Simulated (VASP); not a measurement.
Wanted: the native input for a VASP 6.6.1 run.

```
Task                   : single point
Functional             : r2SCAN
Potentials or basis    : VASP PAW PBE potentials, release 64 (Al)
Cutoff                 : 520 eV
k mesh                 : 24 × 24 × 14
Occupations            : gaussian, width 0.15 eV
Spin                   : no spin polarisation
Dipole correction      : no
Further INCAR settings : ALGO = Normal; EDIFF = 1e-06; NBANDS = 10
```

Crystal: Al.

```
CELL_PARAMETERS angstrom
2.80809 0.00000 0.00000
-1.40404 2.43187 0.00000
0.00000 0.00000 4.45463
ATOMIC_POSITIONS crystal
Al 0.66667 0.33333 0.75000
Al 0.33333 0.66667 0.25000
```

This cell differs from its parent crystal: strain +0.000 along x and y, -0.050 along z.

These files were run (other wordings do the same):

POSCAR

```
Al
1.0
    2.8080863913      0.0000000000      0.0000000000
   -1.4040431956      2.4318741509      0.0000000000
    0.0000000000      0.0000000000      4.4546265899
Al
2
Direct
    0.6666666667      0.3333333333      0.7500000000
    0.3333333333      0.6666666667      0.2500000000
```

INCAR.step1

```
SYSTEM = Al
  PREC = Accurate
  ENCUT = 520
  ISMEAR = 0
  SIGMA = 0.15
  LREAL = .FALSE.
  LASPH = .TRUE.
  NELM = 100
  NBANDS = 10
  GGA = PE
  ALGO = Normal
  EDIFF = 1E-4
  LWAVE = .TRUE.
  LCHARG = .FALSE.
```

INCAR.step2

```
SYSTEM = Al
  PREC = Accurate
  ENCUT = 520
  EDIFF = 1E-6
  ISMEAR = 0
  SIGMA = 0.15
  LREAL = .FALSE.
  LASPH = .TRUE.
  NELM = 100
  ALGO = Normal
  ISIF = 2
  LWAVE = .FALSE.
  LCHARG = .FALSE.
  METAGGA = R2SCAN
  LMIXTAU = .TRUE.
  NBANDS = 10
  ISTART = 1
```

KPOINTS

```
Automatic mesh
0
G
  24 24 14
  0 0 0
```

Potentials or basis: VASP PAW PBE potentials, release 64 (Al).

Run with:

```bash
$ cat potpaw_PBE.64/Al/POTCAR > POTCAR
$ cp INCAR.step1 INCAR
$ mpirun -np 1 vasp_std > vasp.out
$ cp INCAR.step2 INCAR
$ mpirun -np 1 vasp_std > vasp.out
```

It gave:

The pressure is 4.8 GPa and the band gap on the k mesh is zero (bands 3 and 4 overlap by 8.58 eV).

Caveat: the cell differs from its parent crystal (strain +0.000 along x and y, -0.050 along z); the cell stands under pressure; the PAW data sets were made with another functional, which shifts forces and pressure a little.

Run time: 7.5 min on 1 thread of Oxide Virtual Turin-like Processor, on a shared host, peak memory 0.21 GiB.
